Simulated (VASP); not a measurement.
Write the native input for VASP 6.6.1 that does the following.

- Task: single point
- Functional: PBEsol
- Potentials or basis: VASP PAW PBE potentials, release 64 (Fe_sv, O)
- Cutoff: 700 eV
- k mesh: 12 × 12 × 12
- Occupations: fermi-dirac, width 0.05 eV
- Spin: no spin polarisation
- Dipole correction: no
- Further INCAR settings: ALGO = Normal; EDIFF = 1e-06; NBANDS = 18

The structure of FeO lies in POSCAR:

```
FeO
1.0
   -1.6021034130      1.6021034130      2.0833922500
    1.6021034130     -1.6021034130      2.0833922500
    1.6021034130      1.6021034130     -2.0833922500
Fe O
1 1
Direct
    0.0000000000      0.0000000000      0.0000000000
    0.5000000000      0.5000000000      0.0000000000
```

The input as run:

INCAR

```
ALGO = Normal ; EDIFF = 1E-6
ENCUT = 700 ; GGA = PS
GGA_COMPAT = F ; ISIF = 2
ISMEAR = -1 ; LASPH = T
LCHARG = F ; LREAL = F
LWAVE = F ; NBANDS = 18
NELM = 120 ; PREC = Accurate
SIGMA = 0.05
```

KPOINTS

```
k-points
0
Gamma
  12 12 12
```

Potentials or basis: VASP PAW PBE potentials, release 64 (Fe_sv, O).

The run is started by

```console
$ cat potpaw_PBE.64/Fe_sv/POTCAR potpaw_PBE.64/O/POTCAR > POTCAR
$ mpirun -np 1 vasp_std > vasp.out
```

It gave:

The pressure is -37.9 GPa. The band gap on the k mesh is zero (bands 11 and 12 overlap by 0.90 eV).

Caveat: the cell stands under tension; the PAW data sets were made with another functional, which shifts forces and pressure a little; the run has no spin polarisation; semilocal functionals often make such compounds metallic where correlation or magnetic order opens a gap, which also shifts bond lengths.

Run time: 59 s on 1 thread of Intel(R) Xeon(R) Platinum 8488C (Sapphire Rapids), on a shared host, peak memory 0.22 GiB.
